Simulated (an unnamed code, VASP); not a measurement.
Two plane-wave programs on BaTlH5

```
Ba Tl H
1.0
     3.69861    0.00000    0.00000
     0.00000    3.69861    0.00000
     0.00000    0.00000    6.99039
Ba Tl H
1 1 5
Cartesian
  0.0000 0.0000 0.0000
  0.0000 0.0000 3.4952
  1.8493 1.8493 0.0000
  1.8493 0.0000 2.2179
  0.0000 1.8493 2.2179
  1.8493 0.0000 4.7725
  0.0000 1.8493 4.7725
```

Change from the starting cell: species swapped into the YbIn5Co type (P4/mmm, No. 123).

Alike in both runs: functional PBE; k mesh 10 × 10 × 6; occupations gaussian, width 0.1 eV; no spin polarisation.

The unnamed code relaxed the structure, and its values are those at the end. VASP's run is a single point on that final structure, the one shown.

|  | VASP | unnamed code |
| --- | --- | --- |
| version | VASP 6.6.1 | unnamed code |
| potentials or method | VASP PAW PBE potentials, release 64 (Ba_sv, Tl_d, H) | scalar-relativistic, plane waves, PAW |
| plane-wave cutoff (eV) | 520 | 420 |
| valence electrons in the cell | 28 | 28 |

```csv
,VASP,unnamed code,unnamed code less VASP
gap on the k mesh at the Fermi level (eV),none,none,-
pressure (GPa),0.4,0.0,-0.39
```

A gap of «none» marks a metal or a gap that the smearing closes. With one functional, cell and mesh, what is left measures potentials, basis and numerics.

Spin-orbit coupling is off throughout.

Run times:

|  | unnamed code | VASP |
| --- | --- | --- |
| wall time | 207 s | not given |
| run on | 1 thread | 1 core |
| processor | Arm Neoverse N1 | Intel Xeon 6975P-C (Granite Rapids) |
| launch command | `dft run input.yaml --threads 1 --pin off --max-ram 2048MiB --backend cpu --events-out ev --progress --plain --runs-dir out` | `mpirun -np 1 vasp_std > vasp.out` |

Each time is that of a single run on a shared host, so it is rough. The unnamed code's time covers its whole relaxation, of 9 steps. The unnamed code was a development build. These times show the scale of the cost.
